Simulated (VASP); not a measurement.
# Si8AgO16 (a cell with a defect) in VASP: single point with LDA

Aim: the single point of Si8AgO16 (a cell with a defect) with LDA.

Program: VASP 6.6.1. These are calculated values, not measurements. Logs are shortened: lines on timing, memory, paths and dates and some standing lists are left out, and cuts for length are marked.

## (1) The cell of the first run

The cell holds a defect, 25 atoms: a = 8.726 Å, b = 8.726 Å, c = 7.186 Å, α = 65.69°, β = 65.69°, γ = 48.63°.

## (2) Single point, LDA

Contents of INCAR:

```
  PREC = Accurate
  ENCUT = 520
  EDIFF = 1E-6
  ISMEAR = -1
  SIGMA = 0.01
  LREAL = F
  LASPH = T
  NELM = 120
  ALGO = Normal
  ISIF = 2
  LWAVE = F
  LCHARG = F
  GGA = CA
  NBANDS = 88
  NELECT = 140.0
  GGA_COMPAT = F
```

Contents of KPOINTS:

```
Automatic mesh
0
Gamma
  1 1 1
  0.25 0.25 0.25
```

Contents of POSCAR:

```
Si8AgO16
1.0
    0.0000000000      5.0813926894      7.0944098913
    5.0813926894      0.0000000000      7.0944098913
    5.0813926894      5.0813926894      0.0000000000
Si O Ag
8 16 1
Direct
    0.2642778240      0.2571066703      0.4323803629
    0.7291457197      0.7510536019      0.9776677625
    0.0750002010      0.6904804213      0.0968476601
    0.5861920539      0.1713533706      0.6248054381
    0.4102725937      0.8393129946      0.3683586637
    0.9286652506      0.3335237780      0.8591743756
   -0.0061012959      0.0082463262      0.2835071500
    0.5011797449      0.5031317206      0.7946456780
    0.1025475821      0.2522432746      0.6516202521
    0.5295548645      0.7590723007      0.1491741902
    0.4805376176      0.3457886024      0.7546549901
    0.9960737122      0.8290630798      0.2672960323
    0.4247873863      0.2572509018      0.4904999234
    0.8392783097      0.7397069191      1.1194169043
    0.1791179163      0.9061383853      0.3974291250
    0.7305157142      0.3607670936      0.8489079631
    0.0193968887      0.1591619552      0.0651197262
    0.5085826426      0.6617255440      0.5695370923
    0.3919824003      0.0410111383      0.3550898904
    0.8712025723      0.5491385272      0.8704487988
    0.3401634748      0.5989250427      0.9984861847
    0.7857868425      0.1524198731      0.4454232049
    0.1502997437      0.4511763587      0.2548167035
    0.6363787926      0.9534661495      0.7855675064
    0.0202356982     -0.0714074969      0.7628034719
```

Potentials or basis: VASP PAW LDA potentials, release 64 (Si, O, Ag).

On the command line:

```sh
> cat potpaw_LDA.64/Si/POTCAR potpaw_LDA.64/O/POTCAR potpaw_LDA.64/Ag/POTCAR > POTCAR
> mpirun -np 1 vasp_std > vasp.out
```

OUTCAR:

```text
PREC = Accurate
   ENCUT = 520
   EDIFF = 1E-6
   ISMEAR = -1
   LREAL = F
   LASPH = T
   NELM = 120
   ISIF = 2
   GGA = CA
   NELECT = 140.0

 ion  position               nearest neighbor table
   1  0.264  0.257  0.432-  23 1.59  13 1.62   9 1.63  19 1.64   5 3.14
   2  0.729  0.751  0.978-  14 1.60  20 1.64  10 1.64  24 1.64   5 2.96   3 3.13  25 3.35
   3  0.075  0.690  0.097-  12 1.69  23 1.71  14 1.75  21 1.78  25 2.42   8 3.08   7 3.11   2 3.13

   4  0.586  0.171  0.625-  13 1.61  11 1.63  24 1.63  22 1.63   7 3.11   8 3.12  25 3.25
   5  0.410  0.839  0.368-  19 1.62  18 1.63  10 1.63  15 1.63   2 2.96   7 3.12   1 3.14  25 3.25

   6  0.929  0.334  0.859-  16 1.61   9 1.62  20 1.63  17 1.63   7 3.14   8 3.14
   7  0.994  0.008  0.284-  12 1.60  17 1.63  15 1.63  22 1.64   3 3.11   4 3.11   5 3.12   6 3.14
                            25 3.30
   8  0.501  0.503  0.795-  21 1.61  16 1.63  11 1.64  18 1.65   3 3.08   4 3.12   6 3.14  25 3.31

   9  0.103  0.252  0.652-   6 1.62   1 1.63
  10  0.530  0.759  0.149-   5 1.63   2 1.64
  11  0.481  0.346  0.755-   4 1.63   8 1.64
  12  0.996  0.829  0.267-   7 1.60   3 1.69
  13  0.425  0.257  0.490-   4 1.61   1 1.62
  14  0.839  0.740  0.119-   2 1.60   3 1.75
  15  0.179  0.906  0.397-   5 1.63   7 1.63  25 2.43
  16  0.731  0.361  0.849-   6 1.61   8 1.63
  17  0.019  0.159  0.065-   7 1.63   6 1.63
  18  0.509  0.662  0.570-   5 1.63   8 1.65
  19  0.392  0.041  0.355-   5 1.62   1 1.64
  20  0.871  0.549  0.870-   6 1.63   2 1.64
  21  0.340  0.599  0.998-   8 1.61   3 1.78
  22  0.786  0.152  0.445-   4 1.63   7 1.64
  23  0.150  0.451  0.255-   1 1.59   3 1.71
  24  0.636  0.953  0.786-   4 1.63   2 1.64
  25  0.020  0.929  0.763-   3 2.42  15 2.43   4 3.25   5 3.25   7 3.30   8 3.31   2 3.35

  LATTYP: Found a body centered tetragonal cell.
 ALAT       =     7.1861744571
 C/A-ratio  =     1.9744608021

  Lattice vectors:

 A1 = (  -5.0813926894,   0.0000000000,   7.0944098913)
 A2 = (   5.0813926894,   0.0000000000,   7.0944098913)
 A3 = (   0.0000000000,   5.0813926894,  -7.0944098913)

Analysis of symmetry for initial positions (statically):
=====================================================================
 Subroutine PRICEL returns:
 Original cell was already a primitive cell.

 Routine SETGRP: Setting up the symmetry group for a
 body centered tetragonal supercell.

 Subroutine GETGRP returns: Found  1 space group operations
 (whereof  1 operations were pure point group operations)
 out of a pool of 16 trial point group operations.

The static configuration has the point symmetry C_1 .

Analysis of symmetry for dynamics (positions and initial velocities):
=====================================================================
 Subroutine PRICEL returns:
 Original cell was already a primitive cell.

 Routine SETGRP: Setting up the symmetry group for a
 body centered tetragonal supercell.

 Subroutine GETGRP returns: Found  1 space group operations
 (whereof  1 operations were pure point group operations)
 out of a pool of 16 trial point group operations.

The dynamic configuration has the point symmetry C_1 .

 Subroutine INISYM returns: Found  1 space group operations
 (whereof  1 operations are pure point group operations),
 and found     1 'primitive' translations

----------------------------------------------------------------------------------------

                                     Primitive cell

  volume of cell :     366.3632

  direct lattice vectors                    reciprocal lattice vectors
     0.000000000  5.081392689  7.094409891    -0.098398221  0.098398221  0.070478025
     5.081392689  0.000000000  7.094409891     0.098398221 -0.098398221  0.070478025
     5.081392689  5.081392689  0.000000000     0.098398221  0.098398221 -0.070478025

  length of vectors
     8.726465686  8.726465686  7.186174457     0.155985806  0.155985806  0.155985806

  position of ions in fractional coordinates (direct lattice)
     0.264277824  0.257106670  0.432380363
     0.729145720  0.751053602  0.977667762
     0.075000201  0.690480421  0.096847660
     0.586192054  0.171353371  0.624805438
     0.410272594  0.839312995  0.368358664
     0.928665251  0.333523778  0.859174376
[... 17 lines left out ...]
     0.636378793  0.953466150  0.785567506
     0.020235698  0.928592503  0.762803472

  ion indices of the primitive-cell ions
   primitive index   ion index
                 1           1
                 2           2
                 3           3
                 4           4
                 5           5
                 6           6
[... 17 lines left out ...]
                24          24
                25          25

----------------------------------------------------------------------------------------

 KPOINTS: Automatic mesh

Automatic generation of k-mesh.
 Grid dimensions read from file:
 generate k-points for:    1    1    1

 Generating k-lattice:

  Cartesian coordinates                     Fractional coordinates (reciprocal lattice)
    -0.098398221  0.098398221  0.070478025     1.000000000  0.000000000  0.000000000
     0.098398221 -0.098398221  0.070478025     0.000000000  1.000000000  0.000000000
     0.098398221  0.098398221 -0.070478025    -0.000000000 -0.000000000  1.000000000

  Length of vectors
     0.155985806  0.155985806  0.155985806

  Shift w.r.t. Gamma in fractional coordinates (k-lattice)
     0.250000000  0.250000000  0.250000000

 Subroutine IBZKPT returns following result:
 ===========================================

 Found      4 irreducible k-points:

 Following reciprocal coordinates:
            Coordinates               Weight
  0.250000  0.250000  0.250000      2.000000
  0.250000  0.000000  0.000000      2.000000
  0.000000  0.000000 -0.250000      2.000000
  0.000000  0.250000  0.000000      2.000000
   k-points           NKPTS =      4   k-points in BZ     NKDIM =      4   number of bands    NBANDS=     88
   number of dos      NEDOS =    301   number of ions     NIONS =     25
   total plane-waves  NPLWV = 264600
   dimension x,y,z NGX =    70 NGY =   70 NGZ =   54
   dimension x,y,z NGXF=   140 NGYF=  140 NGZF=  108
   ions per type =               8  16   1
   NGX,Y,Z   is equivalent  to a cutoff of  13.34, 13.34, 12.49 a.u.
   NGXF,Y,Z  is equivalent  to a cutoff of  26.67, 26.67, 24.98 a.u.
 SYSTEM =  unknown system
   PREC   = accura    normal or accurate (medium, high low for compatibility)
   ISTART =      0    job   : 0-new  1-cont  2-samecut
   ICHARG =      2    charge: 1-file 2-atom 10-const
   ISPIN  =      1    spin polarized calculation?
   LNONCOLLINEAR =      F non collinear calculations
   LSORBIT =      F    spin-orbit coupling
   LASPH  =      T    aspherical Exc in radial PAW
   ENCUT  =  520.0 eV  38.22 Ry    6.18 a.u.  16.23 16.23 13.36*2*pi/ulx,y,z
   NELM   =    120;   NELMIN=  2; NELMDL= -5     # of ELM steps
   EDIFF  = 0.1E-05   stopping-criterion for ELM
   LREAL  =      F    real-space projection
   EDIFFG = 0.1E-04   stopping-criterion for IOM
   NSW    =      0    number of steps for IOM
   IBRION =     -1    ionic relax: 0-MD 1-quasi-New 2-CG
   NFREE  =      0    steps in history (QN), initial steepest desc. (CG)
   ISIF   =      2    stress and relaxation
   ISYM   =      2    0-nonsym 1-usesym 2-fastsym
   POTIM  = 0.5000    time-step for ionic-motion
   TEBEG  =    0.0;   TEEND  =   0.0 temperature during run
   PSTRESS=    0.0 pullay stress
   NELECT =     140.0000    total number of electrons
   NUPDOWN=      -1.0000    fix difference up-down
   EMIN   =  10.00;   EMAX   =-10.00  energy-range for DOS
   EFERMI =   0.00;   METHOD = LEGACY
   ISMEAR =    -1;   SIGMA  =   0.01  broadening in eV -4-tet -1-fermi 0-gaus
   EFERMI_NEDOS =   21; number of points for ismear=-14 and -15
   IALGO  =     38    algorithm
   IMIX   =      4    mixing-type and parameters
     AMIX     =   0.40;   BMIX     =  1.00
     AMIX_MAG =   1.60;   BMIX_MAG =  1.00
  volume/ion in A,a.u.               =      14.65        98.89
  Fermi-wavevector in a.u.,A,eV,Ry     =   1.187992  2.244980 19.202248  1.411325
  Thomas-Fermi vector in A             =   2.324131
   LORBIT       =      0    0 simple, 1 ext, 2 COOP (PROOUT), +10 PAW based schemes
   GGA     = CA    functional components
   LHFCALC =     F    Hartree Fock is set to
   AEXX    =    0.0000 exact exchange contribution
   IVDW    =     0    specifies the selected vdW correction
   LEPSILON=     F    determine dielectric tensor
   LRPA    =     F    only Hartree local field effects (RPA)
 non-spin polarized calculation
  energy-cutoff  :      520.00
  volume of cell :      366.36
 maximum number of plane-waves:      9873
 NGX is ok and might be reduce to    70

 number of electron     140.0000005 magnetization

 Free energy of the ion-electron system (eV)
  ---------------------------------------------------
  ext. energy  EPLUGINS =         0.00000000
  ---------------------------------------------------
  free energy    TOTEN  =      -203.66760777 eV

  energy without entropy =     -203.66760777  energy(sigma->0) =     -203.66760777

 E-fermi :   3.4273     XC(G=0):  -9.2092

 val. band max:        3.1730170857   @ k =   0.2500   0.0000   0.0000
 cond. band min:       5.8279665092   @ k =   0.0000   0.2500   0.0000
 fundamental gap:      2.6549494235
 Fermi energy:         3.4273421513

 k-point     1 :       0.2500    0.2500    0.2500
  band No.  band energies     occupation
      1     -19.0120      2.00000
      2     -18.5087      2.00000
      3     -18.3815      2.00000
      4     -18.2004      2.00000
      5     -17.9165      2.00000
      6     -17.8725      2.00000
[... 74 lines left out ...]
     81       9.0620      0.00000
     82       9.1625      0.00000

 k-point     2 :       0.2500    0.0000    0.0000
  band No.  band energies     occupation
      1     -19.0029      2.00000
      2     -18.5279      2.00000
      3     -18.4243      2.00000
      4     -18.1034      2.00000
      5     -17.9634      2.00000
      6     -17.8636      2.00000
[... 74 lines left out ...]
     81       9.1071      0.00000
     82       9.1811      0.00000

 k-point     3 :       0.0000    0.0000   -0.2500
  band No.  band energies     occupation
      1     -19.0094      2.00000
      2     -18.5381      2.00000
      3     -18.3818      2.00000
      4     -18.0961      2.00000
      5     -18.0043      2.00000
      6     -17.8638      2.00000
[... 74 lines left out ...]
     81       9.1114      0.00000
     82       9.1940      0.00000

 k-point     4 :       0.0000    0.2500    0.0000
  band No.  band energies     occupation
      1     -19.0135      2.00000
      2     -18.5092      2.00000
      3     -18.3700      2.00000
      4     -18.1959      2.00000
      5     -17.9649      2.00000
      6     -17.8422      2.00000
[... 74 lines left out ...]
     81       9.1074      0.00000
     82       9.2501      0.00000
 [bands above 82 left out]

------------------------ aborting loop because EDIFF is reached ----------------------------------------

  FORCE on cell =-STRESS in cart. coord.  units (eV):
  Direction    XX          YY          ZZ          XY          YZ          ZX
  --------------------------------------------------------------------------------------
  -------------------------------------------------------------------------------------
  Total       -4.3152991     -1.4520476      0.1526078     -2.8554492      4.8495257     -2.9356507
  in kB      -18.8716424     -6.3500864      0.6673835    -12.4874347     21.2079190    -12.8381715
  external PRESSURE =      -8.1847818 kB  Pullay stress =       0.0000000 kB

 VOLUME and BASIS-vectors are now :
 -----------------------------------------------------------------------------
  energy-cutoff  :      520.00
  volume of cell :      366.36
      direct lattice vectors                 reciprocal lattice vectors
     0.000000000  5.081392689  7.094409891    -0.098398221  0.098398221  0.070478025
     5.081392689  0.000000000  7.094409891     0.098398221 -0.098398221  0.070478025
     5.081392689  5.081392689  0.000000000     0.098398221  0.098398221 -0.070478025

 POSITION                                       TOTAL-FORCE (eV/Angst)
 -----------------------------------------------------------------------------------
      3.50355      3.53999      3.69892        -0.042397      0.045100      0.000042
      8.78431      8.67299     10.50114        -0.028934     -0.077244     -0.060822
      4.00072      0.87323      5.43063         0.171084      0.186834     -0.114596
      4.04560      6.15355      5.37434         0.013286     -0.058671      0.009856
      6.13665      3.95653      8.86507         0.045146     -0.011176     -0.019055
      6.06057      9.08472      8.95449        -0.069737      0.010067     -0.026073
[... 17 lines left out ...]
      8.83671      7.22547     11.27901         0.092362      0.149443      0.184671
      8.59465      3.97893      6.73138        -0.108644      0.042374     -0.030062
 -----------------------------------------------------------------------------------
    total drift:                                0.000413      0.000728      0.000378

  FREE ENERGIE OF THE ION-ELECTRON SYSTEM (eV)
  ---------------------------------------------------
  free  energy   TOTEN  =      -203.6676077708 eV

  energy  without entropy=     -203.6676077708  energy(sigma->0) =     -203.66760777
```

Wall time 6.1 min (1 thread of Intel Xeon 8481C, shared host); peak memory 0.47 GiB.

What came out:

| Item | Value |
| --- | --- |
| Free energy | -203.6676 eV |
| Largest force | 0.503 eV/Å |

Forces on the atoms (eV/Å):
```
Si  -0.042  0.045  0.000
Si  -0.029 -0.077 -0.061
Si   0.171  0.187 -0.115
Si   0.013 -0.059  0.010
Si   0.045 -0.011 -0.019
Si  -0.070  0.010 -0.026
Si   0.096  0.099  0.038
Si  -0.178  0.056  0.036
O    0.123 -0.031  0.113
O    0.176  0.195  0.357
O   -0.177  0.071  0.288
O   -0.210 -0.148  0.285
O   -0.023  0.140 -0.234
O   -0.315 -0.058  0.203
O    0.074 -0.043  0.106
O    0.059 -0.092  0.226
O    0.044 -0.176 -0.270
O    0.096 -0.136 -0.270
O    0.171 -0.028 -0.236
O    0.147  0.011 -0.245
O   -0.112 -0.381 -0.308
O   -0.143  0.150 -0.269
O    0.100  0.085  0.235
O    0.092  0.149  0.185
Ag  -0.109  0.042 -0.030
```

Levels at points of the mesh, in eV from the Fermi level:
```csv
k point,band 66,band 67,band 68,band 69,band 70,band 71,band 72,band 73,band 74,band 75
"(0.25, 0.25, 0.25)",-3.31,-3.24,-3.05,-2.77,-0.30,2.57,3.11,3.79,4.30,4.81
```

Caveat: the cell carries a net charge on a neutralising background, which shifts energy and pressure; the cell is charged against a uniform background, so pressure and absolute levels hang on convention.
